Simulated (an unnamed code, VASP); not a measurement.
# InAs in VASP and in the unnamed code

The input INCAR:

```
PREC = Accurate ; ENCUT = 500
EDIFF = 1E-6 ; ISMEAR = 0
SIGMA = 0.01 ; LREAL = F
LASPH = T ; NELM = 120
ALGO = Normal ; ISIF = 2
LWAVE = F ; LCHARG = F
GGA = CA ; NBANDS = 16
GGA_COMPAT = F
```

KPOINTS

```
Automatic mesh
0
Gamma
  10 10 10
```

File POSCAR:

```
InAs
1.0
    0.0000000000      2.9830783314      2.9830783314
    2.9830783314      0.0000000000      2.9830783314
    2.9830783314      2.9830783314      0.0000000000
In As
1 1
Direct
    0.0000000000      0.0000000000      0.0000000000
    0.2500000000      0.2500000000      0.2500000000
```

Input for the unnamed code:

```yaml
crystal:
  lattice:
    - [0.0, 2.9830783314, 2.9830783314]
    - [2.9830783314, 0.0, 2.9830783314]
    - [2.9830783314, 2.9830783314, 0.0]
  atoms:
    - { symbol: In, position: [0.0, 0.0, 0.0] }
    - { symbol: As, position: [0.25, 0.25, 0.25] }
basis:
  ecutwfc: 420
kpoints:
  mp_grid: { grid: [10, 10, 10] }
  band_path:
    path:
      - [0.0, 0.0, 0.0]
      - [0.0, 0.0, 0.0]
      - [0.5, 0.5, 0.0]
      - [0.5, 0.5, 0.5]
      - [0.0056972599, 0.0056972599, 0.0]
      - [-0.0056972599, -0.0056972599, 0.0]
      - [0.0056972599, 0.0056972599, 0.0]
      - [-0.0056972599, -0.0056972599, 0.0]
    npoints: 1
hamiltonian:
  xc: lda
  pseudopotentials: { kind: paw }
scf:
  occupations: { method: gaussian, width: 0.01 }
  n_extra_bands: 5
output:
  forces: true
  stress: true
  eigenvalues: true
```

Alike in both runs: task single point; functional LDA; k mesh 10 × 10 × 10; occupations gaussian, width 0.01 eV; no spin polarisation.

|  | VASP | unnamed code |
| --- | --- | --- |
| version | VASP 6.6.1 | unnamed code |
| potentials or method | VASP PAW LDA potentials, release 64 (In_d, As) | scalar-relativistic, plane waves, PAW |
| plane-wave cutoff (eV) | 500 | 420 |
| valence electrons in the cell | 18 | 28 |

VASP gave:

```
gap on the k mesh at the Fermi level (eV) : none
pressure (GPa)                            : 2.1
```

Problem. Estimate the unnamed code's values.

Solution. gap on the k mesh at the Fermi level (eV): none; pressure (GPa): 1.9.

LDA's correlation is that of Perdew and Zunger in VASP and of Perdew and Wang (1992) in the unnamed code. A gap of «none» marks a metal or a gap that the smearing closes. VASP's potentials hold 18 valence electrons a cell and the unnamed code's 28, so a difference there can come from the potentials and not from the codes.

Cost of the runs:

|  | VASP | unnamed code |
| --- | --- | --- |
| wall time | not given | 2.3 s |
| run on | 1 core | 4 threads |
| processor | Intel Xeon 8259CL | Intel Xeon Platinum 8259CL (Skylake/Cascade Lake) |
| launch command | `mpirun -np 1 vasp_std > vasp.out` | `dft run input.yaml --threads 4 --pin off --max-ram 8192MiB --backend cpu --events-out ev --progress --plain --runs-dir out` |

Each time is that of a single run on a shared host, so it is rough. A run may also have computed things that aren't shown. The unnamed code was a development build. These times show the scale of the cost.
